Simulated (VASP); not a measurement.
A run of VASP 6.6.1 is set up as follows.

File INCAR:

```
PREC = Accurate ; ENCUT = 600
EDIFF = 1E-6 ; ISMEAR = 0
SIGMA = 0.15 ; LREAL = F
LASPH = T ; NELM = 120
ALGO = Normal ; ISIF = 2
LWAVE = F ; LCHARG = F
GGA = PE ; NBANDS = 26
GGA_COMPAT = F
```

Contents of KPOINTS:

```
regular mesh
0
Gamma
  3 3 3
```

POSCAR

```
Be2SeO4
1.0
    0.0000000000      3.5867102640      3.5867102640
    3.5867102640      0.0000000000      3.5867102640
    3.5867102640      3.5867102640      0.0000000000
Be Se O
2 1 4
Direct
    0.7500000000      0.7500000000      0.7500000000
    0.0000000000      0.0000000000      0.0000000000
    0.2500000000      0.2500000000      0.2500000000
    0.8757207788      0.8757207788      0.8757207788
    0.8757207788      0.8757207788      0.3728376636
    0.8757207788      0.3728376636      0.8757207788
    0.3728376636      0.8757207788      0.8757207788
```

Potentials or basis: VASP PAW PBE potentials, release 64 (Be, Se, O).

The run is started by

```console
$ cat potpaw_PBE.64/Be/POTCAR potpaw_PBE.64/Se/POTCAR potpaw_PBE.64/O/POTCAR > POTCAR
$ mpirun -np 1 vasp_std > vasp.out
```

Task: Estimate the largest force.

Result: 0.030 eV/Å.

Task: Predict the band gap on the k mesh.

Result: Zero (bands 17 and 18 overlap by 0.23 eV).

Forces in eV/Å, atoms in the order of the input:
```
Be   0.000  0.000  0.000
Be   0.000  0.000  0.000
Se   0.000  0.000  0.000
O   -0.017 -0.017 -0.017
O    0.017  0.017 -0.017
O    0.017 -0.017  0.017
O   -0.017  0.017  0.017
```

Caveat: the k points lie up to 0.51 Å⁻¹ apart; semilocal functionals underestimate gaps, and a narrow one can read as zero.

Run time: the PBE single point behind this (7 atoms in its input) took 44 s on one MPI rank of Intel Xeon 8481C. The host was shared with other jobs, which can slow a run.
